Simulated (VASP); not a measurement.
# Ir (Im-3m) in VASP: single point with r2SCAN

Aim: the single point of Ir with r2SCAN.

All numbers are computed with VASP 6.6.1; they aren't measurements. Logs are shortened: lines on timing, memory, paths and dates and some standing lists are left out, and cuts for length are marked.

## (1) The cell of the first run

The structure is cubic, space group Im-3m (No. 229). The conventional cell has a = 3.087 Å, b = 3.087 Å, c = 3.087 Å, α = 90.00°, β = 90.00°, γ = 90.00°. Ir (site symmetry m-3m) has 14 Ir at 2.67 to 3.09 Å within 3.5 Å.

This isn't the form of Ir at room conditions, which is fcc.

## (2) Single point, r2SCAN

POSCAR reads:

```
Ir
1.0
   -1.5433355255      1.5433355255      1.5433355255
    1.5433355255     -1.5433355255      1.5433355255
    1.5433355255      1.5433355255     -1.5433355255
Ir
1
Direct
    0.0000000000      0.0000000000      0.0000000000
```

INCAR.step1 reads:

```
ALGO     = Normal         # electronic algorithm
EDIFF    = 1E-5           # SCF threshold, eV
ENCUT    = 620            # plane-wave cutoff, eV
GGA      = PE             # functional
GGA_COMPAT= F            
ISMEAR   = 0              # smearing method
LASPH    = T              # aspherical terms in the spheres
LCHARG   = F              # write CHGCAR
LREAL    = F              # projectors in reciprocal space
LWAVE    = T              # write WAVECAR
NBANDS   = 14             # bands
NELM     = 120            # most SCF steps
PREC     = Accurate       # precision mode
SIGMA    = 0.1            # smearing width, eV
```

INCAR.step2 reads:

```
ALGO     = Normal         # electronic algorithm
EDIFF    = 1E-6           # SCF threshold, eV
ENCUT    = 620            # plane-wave cutoff, eV
GGA_COMPAT= F            
ISIF     = 2              # what is computed and relaxed
ISMEAR   = 0              # smearing method
ISTART   = 1            
LASPH    = T              # aspherical terms in the spheres
LCHARG   = F              # write CHGCAR
LMIXTAU  = T            
LREAL    = F              # projectors in reciprocal space
LWAVE    = F              # write WAVECAR
METAGGA  = R2SCAN         # meta-GGA
NBANDS   = 14             # bands
NELM     = 120            # most SCF steps
PREC     = Accurate       # precision mode
SIGMA    = 0.1            # smearing width, eV
```

KPOINTS reads:

```
k-points
0
Gamma
  10 10 10
```

Potentials or basis: VASP PAW PBE potentials, release 64 (Ir_sv_GW).

Started as:

```console
$ cat potpaw_PBE.64/Ir_sv_GW/POTCAR > POTCAR
$ cp INCAR.step1 INCAR
$ mpirun -np 1 vasp_std > vasp.out
$ cp INCAR.step2 INCAR
$ mpirun -np 1 vasp_std > vasp.out
```

OUTCAR:

```text
EDIFF = 1E-6
   ENCUT = 620
   ISIF = 2
   ISMEAR = 0
   ISTART = 1
   LASPH = T
   LREAL = F
   METAGGA = R2SCAN
   NELM = 120
   PREC = Accurate

 ion  position               nearest neighbor table
   1  0.000  0.000  0.000-

  LATTYP: Found a body centered cubic cell.
 ALAT       =     3.0866710510

  Lattice vectors:

 A1 = (  -1.5433355255,   1.5433355255,   1.5433355255)
 A2 = (   1.5433355255,  -1.5433355255,   1.5433355255)
 A3 = (   1.5433355255,   1.5433355255,  -1.5433355255)

Analysis of symmetry for initial positions (statically):
=====================================================================
 Subroutine PRICEL returns:
 Original cell was already a primitive cell.

 Routine SETGRP: Setting up the symmetry group for a
 body centered cubic supercell.

 Subroutine GETGRP returns: Found 48 space group operations
 (whereof 48 operations were pure point group operations)
 out of a pool of 48 trial point group operations.

The static configuration has the point symmetry O_h .

Analysis of symmetry for dynamics (positions and initial velocities):
=====================================================================
 Subroutine PRICEL returns:
 Original cell was already a primitive cell.

 Routine SETGRP: Setting up the symmetry group for a
 body centered cubic supercell.

 Subroutine GETGRP returns: Found 48 space group operations
 (whereof 48 operations were pure point group operations)
 out of a pool of 48 trial point group operations.

The dynamic configuration has the point symmetry O_h .

 Subroutine INISYM returns: Found 48 space group operations
 (whereof 48 operations are pure point group operations),
 and found     1 'primitive' translations

----------------------------------------------------------------------------------------

                                     Primitive cell

  volume of cell :      14.7042

  direct lattice vectors                    reciprocal lattice vectors
    -1.543335526  1.543335526  1.543335526     0.000000000  0.323973622  0.323973622
     1.543335526 -1.543335526  1.543335526     0.323973622  0.000000000  0.323973622
     1.543335526  1.543335526 -1.543335526     0.323973622  0.323973622  0.000000000

  length of vectors
     2.673135543  2.673135543  2.673135543     0.458167890  0.458167890  0.458167890

  position of ions in fractional coordinates (direct lattice)
     0.000000000  0.000000000  0.000000000

  ion indices of the primitive-cell ions
   primitive index   ion index
                 1           1

----------------------------------------------------------------------------------------

 KPOINTS: k-points

Automatic generation of k-mesh.
 Grid dimensions read from file:
 generate k-points for:   10   10   10

 Generating k-lattice:

  Cartesian coordinates                     Fractional coordinates (reciprocal lattice)
     0.000000000  0.032397362  0.032397362     0.100000000  0.000000000  0.000000000
     0.032397362  0.000000000  0.032397362     0.000000000  0.100000000  0.000000000
     0.032397362  0.032397362  0.000000000     0.000000000  0.000000000  0.100000000

  Length of vectors
     0.045816789  0.045816789  0.045816789

  Shift w.r.t. Gamma in fractional coordinates (k-lattice)
     0.000000000  0.000000000  0.000000000

 Subroutine IBZKPT returns following result:
 ===========================================

 Found     47 irreducible k-points:

 Following reciprocal coordinates:
            Coordinates               Weight
  0.000000  0.000000  0.000000      1.000000
  0.100000  0.000000  0.000000     12.000000
  0.200000  0.000000  0.000000     12.000000
  0.300000  0.000000  0.000000     12.000000
  0.400000  0.000000  0.000000     12.000000
  0.500000  0.000000  0.000000      6.000000
[... 16 lines left out ...]
  0.300000  0.300000  0.100000      8.000000
 -0.300000  0.300000  0.100000     24.000000
 [... further k-points ...]
   k-points           NKPTS =     47   k-points in BZ     NKDIM =     47   number of bands    NBANDS=     14
   number of dos      NEDOS =    301   number of ions     NIONS =      1
   total plane-waves  NPLWV =  13824
   dimension x,y,z NGX =    24 NGY =   24 NGZ =   24
   dimension x,y,z NGXF=    48 NGYF=   48 NGZF=   48
   ions per type =               1
   NGX,Y,Z   is equivalent  to a cutoff of  14.93, 14.93, 14.93 a.u.
   NGXF,Y,Z  is equivalent  to a cutoff of  29.85, 29.85, 29.85 a.u.
 SYSTEM =  unknown system
   PREC   = accura    normal or accurate (medium, high low for compatibility)
   ISTART =      1    job   : 0-new  1-cont  2-samecut
   ICHARG =      0    charge: 1-file 2-atom 10-const
   ISPIN  =      1    spin polarized calculation?
   LNONCOLLINEAR =      F non collinear calculations
   LSORBIT =      F    spin-orbit coupling
   LASPH  =      T    aspherical Exc in radial PAW
   ENCUT  =  620.0 eV  45.57 Ry    6.75 a.u.   5.43  5.43  5.43*2*pi/ulx,y,z
   NELM   =    120;   NELMIN=  2; NELMDL=  0     # of ELM steps
   EDIFF  = 0.1E-05   stopping-criterion for ELM
   LREAL  =      F    real-space projection
   EDIFFG = 0.1E-04   stopping-criterion for IOM
   NSW    =      0    number of steps for IOM
   IBRION =     -1    ionic relax: 0-MD 1-quasi-New 2-CG
   NFREE  =      0    steps in history (QN), initial steepest desc. (CG)
   ISIF   =      2    stress and relaxation
   ISYM   =      2    0-nonsym 1-usesym 2-fastsym
   POTIM  = 0.5000    time-step for ionic-motion
   TEBEG  =    0.0;   TEEND  =   0.0 temperature during run
   PSTRESS=    0.0 pullay stress
   NELECT =      17.0000    total number of electrons
   NUPDOWN=      -1.0000    fix difference up-down
   EMIN   =  10.00;   EMAX   =-10.00  energy-range for DOS
   EFERMI =   0.00;   METHOD = LEGACY
   ISMEAR =     0;   SIGMA  =   0.10  broadening in eV -4-tet -1-fermi 0-gaus
   EFERMI_NEDOS =   21; number of points for ismear=-14 and -15
   IALGO  =     38    algorithm
   IMIX   =      4    mixing-type and parameters
     AMIX     =   0.40;   BMIX     =  1.00
     AMIX_MAG =   1.60;   BMIX_MAG =  1.00
  volume/ion in A,a.u.               =      14.70        99.23
  Fermi-wavevector in a.u.,A,eV,Ry     =   1.718215  3.246955 40.167964  2.952262
  Thomas-Fermi vector in A             =   2.795070
   LORBIT       =      0    0 simple, 1 ext, 2 COOP (PROOUT), +10 PAW based schemes
   METAGGA = R2SCAN    functional components
   LHFCALC =     F    Hartree Fock is set to
   AEXX    =    0.0000 exact exchange contribution
   IVDW    =     0    specifies the selected vdW correction
   LEPSILON=     F    determine dielectric tensor
   LRPA    =     F    only Hartree local field effects (RPA)
 non-spin polarized calculation
 Gauss-broadening in eV      SIGMA  =   0.10
  energy-cutoff  :      620.00
  volume of cell :       14.70
 maximum number of plane-waves:       531
 NGX is ok and might be reduce to    24
   NGX = 11   NGY = 11   NGZ = 11

 number of electron      17.0000000 magnetization

 Free energy of the ion-electron system (eV)
  ---------------------------------------------------
  ext. energy  EPLUGINS =         0.00000000
  ---------------------------------------------------
  free energy    TOTEN  =       -52.23153088 eV

  energy without entropy =      -52.21701580  energy(sigma->0) =      -52.22427334

 E-fermi :  11.6815     XC(G=0): -15.5888

 val. band max:       11.6748526847   @ k =  -0.2000   0.2000   0.1000
 cond. band min:      11.6843700523   @ k =   0.3000   0.2000   0.1000
 fundamental gap:      0.0095173676
 Fermi energy:        11.6815376432

 k-point     1 :       0.0000    0.0000    0.0000
  band No.  band energies     occupation
      1     -82.7791      2.00000
      2     -38.6390      2.00000
      3     -38.6390      2.00000
      4     -38.6390      2.00000
      5       0.8714      2.00000
      6       8.0591      2.00000
      7       8.0591      2.00000
      8       8.0591      2.00000
      9      11.1190      2.00000
     10      11.1190      2.00000
     11      28.7668      0.00000
     12      28.7668      0.00000
     13      28.7668      0.00000
     14      40.7962      0.00000

 k-point     2 :       0.1000    0.0000    0.0000
  band No.  band energies     occupation
      1     -82.7724      2.00000
      2     -38.7137      2.00000
      3     -38.6640      2.00000
      4     -38.6390      2.00000
      5       1.3391      2.00000
      6       7.8493      2.00000
      7       8.0379      2.00000
      8       8.4678      2.00000
      9      10.8553      2.00000
     10      11.1342      2.00000
     11      29.0122      0.00000
     12      29.3545      0.00000
     13      29.4979      0.00000
     14      37.4200      0.00000

 k-point     3 :       0.2000    0.0000    0.0000
  band No.  band energies     occupation
      1     -82.7551      2.00000
      2     -38.9067      2.00000
      3     -38.7292      2.00000
      4     -38.6386      2.00000
      5       2.5679      2.00000
      6       7.3382      2.00000
      7       7.9236      2.00000
      8       9.6375      2.00000
      9      10.5579      2.00000
     10      11.2039      2.00000
     11      28.8475      0.00000
     12      29.2816      0.00000
     13      31.5353      0.00000
     14      35.6389      0.00000

 k-point     4 :       0.3000    0.0000    0.0000
  band No.  band energies     occupation
      1     -82.7340      2.00000
      2     -39.1398      2.00000
      3     -38.8091      2.00000
      4     -38.6382      2.00000
      5       3.8037      2.00000
      6       6.7682      2.00000
      7       8.2818      2.00000
      8      10.7203      2.00000
      9      11.3550      2.00000
     10      11.3650      1.99999
     11      25.9921      0.00000
     12      27.2318      0.00000
     13      33.9599      0.00000
     14      34.4848      0.00000

 k-point     5 :       0.4000    0.0000    0.0000
  band No.  band energies     occupation
      1     -82.7171      2.00000
      2     -39.3243      2.00000
      3     -38.8732      2.00000
      4     -38.6382      2.00000
      5       4.1176      2.00000
      6       6.3471      2.00000
      7       9.9918      2.00000
      8      11.1246      2.00000
      9      11.5384      1.95701
     10      13.1584      0.00000
     11      22.0519      0.00000
[... 276 lines left out ...]
 k-point    22 :      -0.2000    0.2000    0.1000
  band No.  band energies     occupation
      1     -82.7491      2.00000
      2     -38.9059      2.00000
      3     -38.7554      2.00000
      4     -38.6998      2.00000
      5       2.9992      2.00000
      6       7.7079      2.00000
      7       8.0100      2.00000
      8       9.5161      2.00000
      9       9.6635      2.00000
     10      11.6749      1.07532
     11      29.2279      0.00000
     12      29.5540      0.00000
     13      31.8927      0.00000
     14      33.1603      0.00000

 k-point    23 :       0.3000    0.3000    0.1000
  band No.  band energies     occupation
      1     -82.7058      2.00000
      2     -39.1169      2.00000
      3     -39.1169      2.00000
      4     -38.7981      2.00000
      5       5.8249      2.00000
      6       7.3852      2.00000
      7       7.3852      2.00000
      8      11.6072      1.70664
      9      11.6072      1.70664
     10      18.0407      0.00000
     11      21.1760      0.00000
     12      21.1760      0.00000
     13      26.5080      0.00000
     14      37.1516      0.00000

 k-point    24 :      -0.3000    0.3000    0.1000
  band No.  band energies     occupation
      1     -82.7284      2.00000
      2     -39.1296      2.00000
      3     -38.8363      2.00000
      4     -38.6966      2.00000
      5       4.2259      2.00000
      6       7.1742      2.00000
      7       7.9320      2.00000
      8      10.0490      2.00000
      9      11.2505      2.00000
     10      11.8854      0.00394
     11      25.8368      0.00000
     12      28.2475      0.00000
     13      32.3754      0.00000
     14      35.0442      0.00000

 [... further k-points ...]

------------------------ aborting loop because EDIFF is reached ----------------------------------------

  FORCE on cell =-STRESS in cart. coord.  units (eV):
  Direction    XX          YY          ZZ          XY          YZ          ZX
  --------------------------------------------------------------------------------------
  -------------------------------------------------------------------------------------
  Total       -0.0571619     -0.0571619     -0.0571619      0.0000000      0.0000000     -0.0000000
  in kB       -6.2283945     -6.2283945     -6.2283945      0.0000000      0.0000000     -0.0000000
  external PRESSURE =      -6.2283945 kB  Pullay stress =       0.0000000 kB

 VOLUME and BASIS-vectors are now :
 -----------------------------------------------------------------------------
  energy-cutoff  :      620.00
  volume of cell :       14.70
      direct lattice vectors                 reciprocal lattice vectors
    -1.543335526  1.543335526  1.543335526     0.000000000  0.323973622  0.323973622
     1.543335526 -1.543335526  1.543335526     0.323973622  0.000000000  0.323973622
     1.543335526  1.543335526 -1.543335526     0.323973622  0.323973622  0.000000000

 POSITION                                       TOTAL-FORCE (eV/Angst)
 -----------------------------------------------------------------------------------
      0.00000      0.00000      0.00000         0.000000      0.000000      0.000000
 -----------------------------------------------------------------------------------
    total drift:                               -0.000000      0.000000      0.000000

  FREE ENERGIE OF THE ION-ELECTRON SYSTEM (eV)
  ---------------------------------------------------
  free  energy   TOTEN  =       -52.2315308786 eV

  energy  without entropy=      -52.2170157951  energy(sigma->0) =      -52.22427334
```

Run time: 48 s. Hardware: 1 thread of AMD EPYC 7R13 (Zen 3), shared host; peak memory 0.12 GiB.

Results:

```
Free energy            : -52.2315 eV
Pressure               : -0.6 GPa
Band gap on the k mesh : zero (an odd number of electrons rules out a gap without spin polarisation)
```

Levels at points of the mesh, in eV from the Fermi level:
```tsv
k point	band 4	band 5	band 6	band 7	band 8	band 9	band 10	band 11	band 12	band 13
(0.00, 0.00, 0.00)	-50.32	-10.81	-3.62	-3.62	-3.62	-0.56	-0.56	17.09	17.09	17.09
(0.50, 0.00, 0.00)	-50.32	-7.60	-5.49	-0.72	-0.06	0.02	2.33	8.33	13.33	17.32
(0.50, 0.50, 0.50)	-50.87	-7.17	-7.17	1.62	1.62	1.62	8.24	8.24	8.24	15.46
```

Caveat: the PAW data sets were made with another functional, which shifts forces and pressure a little; spin-orbit coupling is left out, which moves the levels of the heavy elements.
